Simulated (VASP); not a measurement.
# Y in VASP: a series of runs

The runs below take Y through single point, relaxation of the atoms, with PBE.

Program: VASP 6.6.1. These are calculated values, not measurements. Logs are shortened: lines on timing, memory, paths and dates and some standing lists are left out, and cuts for length are marked.

**1. The cell of the first run**

The cell holds a slab with vacuum, 5 atoms: a = 3.514 Å, b = 3.514 Å, c = 26.940 Å, α = 90.00°, β = 90.00°, γ = 90.00°.

**2. Single point, PBE**

The input, INCAR:

```
SYSTEM = Y
ALGO = Normal ; DIPOL = 0.5 0.5 0.503
EDIFF = 1E-6 ; ENCUT = 400
GGA = PE ; GGA_COMPAT = .FALSE.
IDIPOL = 3 ; ISIF = 2
ISMEAR = 0 ; LASPH = .TRUE.
LCHARG = .TRUE. ; LDIPOL = .TRUE.
LELF = .TRUE. ; LREAL = .FALSE.
LVACPOTAV = .TRUE. ; LVHAR = .TRUE.
LWAVE = .FALSE. ; NBANDS = 36
NELM = 120 ; NELMDL = -8
PREC = Accurate ; SIGMA = 0.1
```

The input, KPOINTS:

```
k-points
0
G
  7 7 1
  0 0 0
```

The input, POSCAR:

```
Y
1.0
    3.5143207000      0.0000000000      0.0000000000
    0.0000000000      3.5143207000      0.0000000000
    0.0000000000      0.0000000000     26.9399997796
Y
5
Direct
    0.5000000000      0.5000000000      0.3155159640
    0.0000000000      0.0000000000      0.4077579768
    0.5000000000      0.5000000000      0.5035012504
    0.0000000000      0.0000000000      0.5994651978
    0.5000000000      0.5000000000      0.6889564162
```

Potentials or basis: VASP PAW PBE potentials, release 64 (Y_sv).

Launch:

```console
> cat potpaw_PBE.64/Y_sv/POTCAR > POTCAR
> mpirun -np 1 vasp_std > vasp.out
```

OUTCAR:

```text
SYSTEM = Y
   EDIFF = 1E-6
   ENCUT = 400
   GGA = PE
   ISIF = 2
   ISMEAR = 0
   LASPH = .TRUE.
   LREAL = .FALSE.
   NELM = 120
   NELMDL = -8
   PREC = Accurate

 ion  position               nearest neighbor table
   1  0.500  0.500  0.316-   2 3.51   2 3.51   2 3.51   2 3.51
   2  0.000  0.000  0.408-   1 3.51   1 3.51   1 3.51   1 3.51   3 3.58   3 3.58   3 3.58   3 3.58

   3  0.500  0.500  0.504-   2 3.58   2 3.58   2 3.58   2 3.58   4 3.59   4 3.59   4 3.59   4 3.59

   4  0.000  0.000  0.599-   5 3.46   5 3.46   5 3.46   5 3.46   3 3.59   3 3.59   3 3.59   3 3.59

   5  0.500  0.500  0.689-   4 3.46   4 3.46   4 3.46   4 3.46

  LATTYP: Found a simple tetragonal cell.
 ALAT       =     3.5143207000
 C/A-ratio  =     7.6657772808

  Lattice vectors:

 A1 = (   3.5143207000,   0.0000000000,   0.0000000000)
 A2 = (   0.0000000000,   3.5143207000,   0.0000000000)
 A3 = (   0.0000000000,   0.0000000000,  26.9399997796)

Analysis of symmetry for initial positions (statically):
=====================================================================
 Subroutine PRICEL returns:
 Original cell was already a primitive cell.

 Routine SETGRP: Setting up the symmetry group for a
 simple tetragonal supercell.

 Subroutine GETGRP returns: Found  8 space group operations
 (whereof  8 operations were pure point group operations)
 out of a pool of 16 trial point group operations.

The static configuration has the point symmetry C_4v.

Analysis of symmetry for dynamics (positions and initial velocities):
=====================================================================
 Subroutine PRICEL returns:
 Original cell was already a primitive cell.

 Routine SETGRP: Setting up the symmetry group for a
 simple tetragonal supercell.

 Subroutine GETGRP returns: Found  8 space group operations
 (whereof  8 operations were pure point group operations)
 out of a pool of 16 trial point group operations.

The dynamic configuration has the point symmetry C_4v.

 Subroutine INISYM returns: Found  8 space group operations
 (whereof  8 operations are pure point group operations),
 and found     1 'primitive' translations

----------------------------------------------------------------------------------------

                                     Primitive cell

  volume of cell :     332.7211

  direct lattice vectors                    reciprocal lattice vectors
     3.514320700  0.000000000  0.000000000     0.284550013  0.000000000  0.000000000
     0.000000000  3.514320700  0.000000000     0.000000000  0.284550013  0.000000000
[... 85 lines left out ...]
   TEBEG  =    0.0;   TEEND  =   0.0 temperature during run
   PSTRESS=    0.0 pullay stress
   NELECT =      55.0000    total number of electrons
   NUPDOWN=      -1.0000    fix difference up-down
   EMIN   =  10.00;   EMAX   =-10.00  energy-range for DOS
   EFERMI =   0.00;   METHOD = LEGACY
   ISMEAR =     0;   SIGMA  =   0.10  broadening in eV -4-tet -1-fermi 0-gaus
   EFERMI_NEDOS =   21; number of points for ismear=-14 and -15
   IALGO  =     38    algorithm
   IMIX   =      4    mixing-type and parameters
     AMIX     =   0.40;   BMIX     =  1.00
     AMIX_MAG =   1.60;   BMIX_MAG =  1.00
  volume/ion in A,a.u.               =      66.54       449.06
  Fermi-wavevector in a.u.,A,eV,Ry     =   0.898467  1.697857 10.983214  0.807243
  Thomas-Fermi vector in A             =   2.021180
   LORBIT       =      0    0 simple, 1 ext, 2 COOP (PROOUT), +10 PAW based schemes
   GGA     = PE    functional components
   LHFCALC =     F    Hartree Fock is set to
   AEXX    =    0.0000 exact exchange contribution
   IVDW    =     0    specifies the selected vdW correction
   LEPSILON=     F    determine dielectric tensor
   LRPA    =     F    only Hartree local field effects (RPA)
 non-spin polarized calculation
 Gauss-broadening in eV      SIGMA  =   0.10
  energy-cutoff  :      400.00
  volume of cell :      332.72
 maximum number of plane-waves:      6084
 NGX is ok and might be reduce to    24

 dipolmoment           0.000000      0.000000      0.000647 electrons x Angstroem

 number of electron      55.0000002 magnetization

 dipolmoment           0.000000      0.000000     -0.004058 electrons x Angstroem

 Free energy of the ion-electron system (eV)
  ---------------------------------------------------
  ext. energy  EPLUGINS =         0.00000000
  ---------------------------------------------------
  free energy    TOTEN  =       -30.54289082 eV

  energy without entropy =      -30.49494565  energy(sigma->0) =      -30.51891824

 E-fermi :   0.1693     XC(G=0):  -5.2534

 val. band max:        0.1556399396   @ k =   0.0000   0.0000   0.0000
 cond. band min:       0.1848433287   @ k =   0.4286   0.0000   0.0000
 fundamental gap:      0.0292033892
 Fermi energy:         0.1693287726

 k-point     1 :       0.0000    0.0000    0.0000
  band No.  band energies     occupation
      1     -42.9354      2.00000
      2     -42.8631      2.00000
      3     -42.5257      2.00000
      4     -42.2448      2.00000
      5     -42.1779      2.00000
      6     -23.0380      2.00000
[... 379 lines left out ...]
     35       2.4624      0.00000
     36       2.6767      0.00000

------------------------ aborting loop because EDIFF is reached ----------------------------------------

  FORCE on cell =-STRESS in cart. coord.  units (eV):
  Direction    XX          YY          ZZ          XY          YZ          ZX
  --------------------------------------------------------------------------------------
  -------------------------------------------------------------------------------------
  Total        0.2606988      0.2606988     -0.5217757      0.0000000      0.0000000      0.0000000
  in kB        1.2553627      1.2553627     -2.5125464      0.0000000      0.0000000      0.0000000
  external PRESSURE =      -0.0006070 kB  Pullay stress =       0.0000000 kB

 VOLUME and BASIS-vectors are now :
 -----------------------------------------------------------------------------
  energy-cutoff  :      400.00
  volume of cell :      332.72
      direct lattice vectors                 reciprocal lattice vectors
     3.514320700  0.000000000  0.000000000     0.284550013  0.000000000  0.000000000
     0.000000000  3.514320700  0.000000000     0.000000000  0.284550013  0.000000000
     0.000000000  0.000000000 26.939999780     0.000000000  0.000000000  0.037119525

 POSITION                                       TOTAL-FORCE (eV/Angst)
 -----------------------------------------------------------------------------------
      1.75716      1.75716      8.50000         0.000000     -0.000000      0.206184
      0.00000      0.00000     10.98500         0.000000     -0.000000     -0.200970
      1.75716      1.75716     13.56432         0.000000      0.000000      0.000503
      0.00000      0.00000     16.14959         0.000000     -0.000000      0.003198
      1.75716      1.75716     18.56049         0.000000     -0.000000     -0.008914
 -----------------------------------------------------------------------------------
    total drift:                                0.000000     -0.000000     -0.000075

  FREE ENERGIE OF THE ION-ELECTRON SYSTEM (eV)
  ---------------------------------------------------
  free  energy   TOTEN  =       -30.5428908184 eV

  energy  without entropy=      -30.4949456522  energy(sigma->0) =      -30.51891824

 vacuum level on the upper side and lower side of the slab         2.918         2.976
```

OSZICAR:

```text
N       E                     dE             d eps       ncg     rms          rms(c)
DAV:   1     0.243644936389E+03    0.24364E+03   -0.24569E+04   928   0.109E+03
DAV:   2     0.185882185256E+01   -0.24179E+03   -0.23650E+03   844   0.286E+02
DAV:   3    -0.296511810148E+02   -0.31510E+02   -0.30965E+02  1256   0.523E+01
DAV:   4    -0.335575103241E+02   -0.39063E+01   -0.38878E+01  1184   0.213E+01
[... 40 lines left out ...]
DAV:  45    -0.305428690708E+02    0.42503E-04   -0.56598E-04   860   0.272E-02    0.943E-02
DAV:  46    -0.305428792954E+02   -0.10225E-04   -0.17536E-05   804   0.107E-02    0.851E-02
DAV:  47    -0.305428897515E+02   -0.10456E-04   -0.38271E-06   720   0.881E-03    0.711E-02
DAV:  48    -0.305428908541E+02   -0.11025E-05   -0.70055E-06   688   0.722E-03    0.619E-02
DAV:  49    -0.305428908184E+02    0.35721E-07   -0.24145E-06   656   0.410E-03
   1 F= -.30542891E+02 E0= -.30518918E+02  d E =-.479452E-01
```

Run time: 7.2 min. Hardware: 1 thread of Oxide Virtual Turin-like, shared host; peak memory 0.29 GiB.

What came out:

* Free energy: -30.5429 eV
* Largest force: 0.206 eV/Å
* Band gap on the k mesh: zero (an odd number of electrons rules out a gap without spin polarisation)

Forces in eV/Å, atoms in the order of the input:
```
Y    0.000  0.000  0.206
Y    0.000  0.000 -0.201
Y    0.000  0.000  0.001
Y    0.000  0.000  0.003
Y    0.000  0.000 -0.009
```

**3. Single point, PBE**

The input, INCAR:

```
ALGO     = Normal         # electronic algorithm
DIPOL    = 0.5 0.5 0.503
EDIFF    = 1E-6           # SCF threshold, eV
ENCUT    = 400            # plane-wave cutoff, eV
GGA      = PE             # functional
GGA_COMPAT= False        
IDIPOL   = 3            
ISIF     = 2              # what is computed and relaxed
ISMEAR   = 0              # smearing method
LASPH    = True           # aspherical terms in the spheres
LCHARG   = False          # write CHGCAR
LDIPOL   = True         
LREAL    = False          # projectors in reciprocal space
LWAVE    = False          # write WAVECAR
NBANDS   = 36             # bands
NELM     = 120            # most SCF steps
NELMDL   = -8           
PREC     = Accurate       # precision mode
SIGMA    = 0.1            # smearing width, eV
```

The input, KPOINTS:

```
k-points
0
Gamma
  20 20 1
```

POSCAR is that of step 2.

Potentials or basis: VASP PAW PBE potentials, release 64 (Y_sv).

Launch:

```console
> cat potpaw_PBE.64/Y_sv/POTCAR > POTCAR
> mpirun -np 1 vasp_std > vasp.out
```

OUTCAR:

```text
EDIFF = 1E-6
   ENCUT = 400
   GGA = PE
   ISIF = 2
   ISMEAR = 0
   LASPH = True
   LREAL = False
   NELM = 120
   NELMDL = -8
   PREC = Accurate

 ion  position               nearest neighbor table
   1  0.500  0.500  0.316-   2 3.51   2 3.51   2 3.51   2 3.51
   2  0.000  0.000  0.408-   1 3.51   1 3.51   1 3.51   1 3.51   3 3.58   3 3.58   3 3.58   3 3.58

   3  0.500  0.500  0.504-   2 3.58   2 3.58   2 3.58   2 3.58   4 3.59   4 3.59   4 3.59   4 3.59

   4  0.000  0.000  0.599-   5 3.46   5 3.46   5 3.46   5 3.46   3 3.59   3 3.59   3 3.59   3 3.59

   5  0.500  0.500  0.689-   4 3.46   4 3.46   4 3.46   4 3.46

  LATTYP: Found a simple tetragonal cell.
 ALAT       =     3.5143207000
 C/A-ratio  =     7.6657772808

  Lattice vectors:

 A1 = (   3.5143207000,   0.0000000000,   0.0000000000)
 A2 = (   0.0000000000,   3.5143207000,   0.0000000000)
 A3 = (   0.0000000000,   0.0000000000,  26.9399997796)

Analysis of symmetry for initial positions (statically):
=====================================================================
 Subroutine PRICEL returns:
 Original cell was already a primitive cell.

[... 187 lines left out ...]
 k-point     1 :       0.0000    0.0000    0.0000
  band No.  band energies     occupation
      1     -42.9245      2.00000
      2     -42.8538      2.00000
      3     -42.5117      2.00000
      4     -42.2250      2.00000
      5     -42.1629      2.00000
      6     -23.0287      2.00000
[... 925 lines left out ...]
     35       1.7433      0.00000
     36       2.1714      0.00000

 [... further k-points ...]

------------------------ aborting loop because EDIFF is reached ----------------------------------------

 vacuum level on the upper side and lower side of the slab       (xc-potential included)        -0.294        -0.243

  FORCE on cell =-STRESS in cart. coord.  units (eV):
  Direction    XX          YY          ZZ          XY          YZ          ZX
  --------------------------------------------------------------------------------------
  -------------------------------------------------------------------------------------
  Total        0.3635229      0.3635229     -0.4932523      0.0000000      0.0000000      0.0000000
  in kB        1.7504997      1.7504997     -2.3751956      0.0000000      0.0000000      0.0000000
  external PRESSURE =       0.3752679 kB  Pullay stress =       0.0000000 kB

 VOLUME and BASIS-vectors are now :
 -----------------------------------------------------------------------------
  energy-cutoff  :      400.00
  volume of cell :      332.72
      direct lattice vectors                 reciprocal lattice vectors
     3.514320700  0.000000000  0.000000000     0.284550013  0.000000000  0.000000000
     0.000000000  3.514320700  0.000000000     0.000000000  0.284550013  0.000000000
     0.000000000  0.000000000 26.939999780     0.000000000  0.000000000  0.037119525

 POSITION                                       TOTAL-FORCE (eV/Angst)
 -----------------------------------------------------------------------------------
      1.75716      1.75716      8.50000        -0.000000     -0.000000      0.186483
      0.00000      0.00000     10.98500         0.000000     -0.000000     -0.195244
      1.75716      1.75716     13.56432         0.000000      0.000000      0.005258
      0.00000      0.00000     16.14959         0.000000     -0.000000      0.013312
      1.75716      1.75716     18.56049         0.000000     -0.000000     -0.009809
 -----------------------------------------------------------------------------------
    total drift:                                0.000000     -0.000000      0.001255

  FREE ENERGIE OF THE ION-ELECTRON SYSTEM (eV)
  ---------------------------------------------------
  free  energy   TOTEN  =       -30.5261530869 eV

  energy  without entropy=      -30.4731078701  energy(sigma->0) =      -30.49963048

 vacuum level on the upper side and lower side of the slab         2.669         2.718
```

OSZICAR:

```text
N       E                     dE             d eps       ncg     rms          rms(c)
DAV:   1     0.243628789513E+03    0.24363E+03   -0.24704E+04  6248   0.109E+03
DAV:   2     0.219125486574E+01   -0.24144E+03   -0.23580E+03  5564   0.285E+02
DAV:   3    -0.295597594622E+02   -0.31751E+02   -0.31235E+02  8232   0.524E+01
[... 13 lines left out ...]
DAV:  60    -0.305261454171E+02   -0.55251E-05   -0.15354E-06  3844   0.611E-03    0.234E-02
DAV:  61    -0.305261474335E+02   -0.20164E-05   -0.14500E-06  3420   0.507E-03    0.162E-02
DAV:  62    -0.305261502718E+02   -0.28382E-05   -0.17994E-06  3532   0.587E-03    0.105E-02
DAV:  63    -0.305261527519E+02   -0.24801E-05   -0.91066E-07  3272   0.325E-03    0.819E-03
DAV:  64    -0.305261530869E+02   -0.33505E-06   -0.32717E-07  3116   0.181E-03
   1 F= -.30526153E+02 E0= -.30499630E+02  d E =-.530452E-01
```

stdout:

```text
POSCAR found type information on POSCAR Y
 POSCAR found :  1 types and       5 ions
 scaLAPACK will be used
 LDA part: xc-table for (Slater+PW92), standard interpolation
 POSCAR, INCAR and KPOINTS ok, starting setup
 FFT: planning ... GRIDC
 FFT: planning ... GRID_SOFT
 FFT: planning ... GRID
 WAVECAR not read
 entering main loop
```

Run time: 46 min. Hardware: 1 thread of Oxide Virtual Turin-like, shared host; peak memory 0.51 GiB.

What came out:

| Item | Value |
| --- | --- |
| Free energy | -30.5262 eV |
| Largest force | 0.195 eV/Å |
| Band gap on the k mesh | zero (an odd number of electrons rules out a gap without spin polarisation) |

Forces on the atoms (eV/Å):
```
Y    0.000  0.000  0.186
Y    0.000  0.000 -0.195
Y    0.000  0.000  0.005
Y    0.000  0.000  0.013
Y    0.000  0.000 -0.010
```

**4. Relaxation of the atoms, PBE**

The input, INCAR:

```
SYSTEM = Y
ALGO     = Normal         ! electronic algorithm
DIPOL    = 0.5 0.5 0.500
EDIFF    = 1E-7           ! SCF threshold, eV
EDIFFG   = -0.04          ! ionic threshold
ENCUT    = 450            ! plane-wave cutoff, eV
GGA      = PE             ! functional
GGA_COMPAT= .False.      
IBRION   = 2              ! ionic algorithm
IDIPOL   = 3            
ISIF     = 2              ! what is computed and relaxed
ISMEAR   = 0              ! smearing method
LASPH    = .True.         ! aspherical terms in the spheres
LCHARG   = .False.        ! write CHGCAR
LDIPOL   = .True.       
LREAL    = .False.        ! projectors in reciprocal space
LWAVE    = .False.        ! write WAVECAR
NELM     = 120            ! most SCF steps
NELMDL   = -8           
NELMIN   = 4            
NSW      = 60             ! ionic steps
PREC     = Accurate       ! precision mode
SIGMA    = 0.1            ! smearing width, eV
```

The input, KPOINTS:

```
k-points
0
Gamma
  7 7 1
  0 0 0
```

The input, POSCAR:

```
Y
1.0
    3.5143207000      0.0000000000      0.0000000000
    0.0000000000      3.5143207000      0.0000000000
    0.0000000000      0.0000000000     26.9399997796
Y
5
Selective dynamics
Direct
    0.5000000000      0.5000000000      0.3155159640  F F F
    0.0000000000      0.0000000000      0.4077579768  F F F
    0.5000000000      0.5000000000      0.5000000000  T T T
    0.0000000000      0.0000000000      0.5922420232  T T T
    0.5000000000      0.5000000000      0.6844840360  T T T
```

Launch:

```console
> cat potpaw_PBE.64/Y_sv/POTCAR > POTCAR
> mpirun -np 1 vasp_std > vasp.out
```

It took 31 min on 1 thread of Oxide Virtual Turin-like, shared host; peak memory 0.39 GiB.

The run converged. Its results:

```yaml
Free_energy: -30.5412 eV
Energy_gained_by_relaxing: 4.7 meV/atom
Ionic_steps: 10
Band_gap_on_the_k_mesh: zero (an odd number of electrons rules out a gap without spin polarisation)
```

Step by step:
| step | energy change (eV) | largest force on free atoms (eV/Å) | pressure (GPa) |
| --- | --- | --- | --- |
| 1 | 0.0000 | 0.3865 | 0.14 |
| 2 | -0.0079 | 0.2839 | 0.16 |
| 3 | -0.0159 | 0.1102 | 0.24 |
| 4 | -0.0159 | 0.1042 | 0.23 |
| 5 | -0.0168 | 0.0835 | 0.23 |
| 6 | -0.0186 | 0.0611 | 0.22 |
| 7 | -0.0186 | 0.0960 | 0.21 |
| 8 | -0.0192 | 0.0752 | 0.22 |
| 9 | -0.0204 | 0.0639 | 0.19 |
| 10 | -0.0233 | 0.0348 | 0.12 |

Final structure:
```
CELL_PARAMETERS angstrom
3.51432 0.00000 0.00000
0.00000 3.51432 0.00000
0.00000 0.00000 26.94000
ATOMIC_POSITIONS crystal
Y 0.50000 0.50000 0.31552
Y 0.00000 0.00000 0.40776
Y 0.50000 0.50000 0.50260
Y 0.00000 0.00000 0.59708
Y 0.50000 0.50000 0.68601
```

Levels at points of the mesh, in eV from the Fermi level:
| k point | band 25 | band 26 | band 27 | band 28 | band 29 | band 30 |
| --- | --- | --- | --- | --- | --- | --- |
| (0.00, 0.00, 0.00) | -1.87 | -0.83 | -0.55 | -0.02 | 0.09 | 0.14 |

**5. Overview**

```csv
task,cell,k mesh,cutoff (eV),atoms held fixed (from 0),gap on the mesh (eV),largest force (eV/Å)
single point,"as given, atomic positions A",7 × 7 × 1,400,-,none,0.21
single point,"as given, atomic positions A",20 × 20 × 1,400,-,none,0.20
relaxation of the atoms,"atoms relaxed, atomic positions B",7 × 7 × 1,450,"[0, 1]",none,-
```

Alike in all rows: level PBE; potentials or basis VASP PAW PBE potentials, release 64 (Y_sv); no spin polarisation; smearing gaussian 0.1 eV.

Absolute energies hang on the potentials; compare differences alone.

The gap in the log of VASP goes by the Fermi energy; the results here count the filled bands.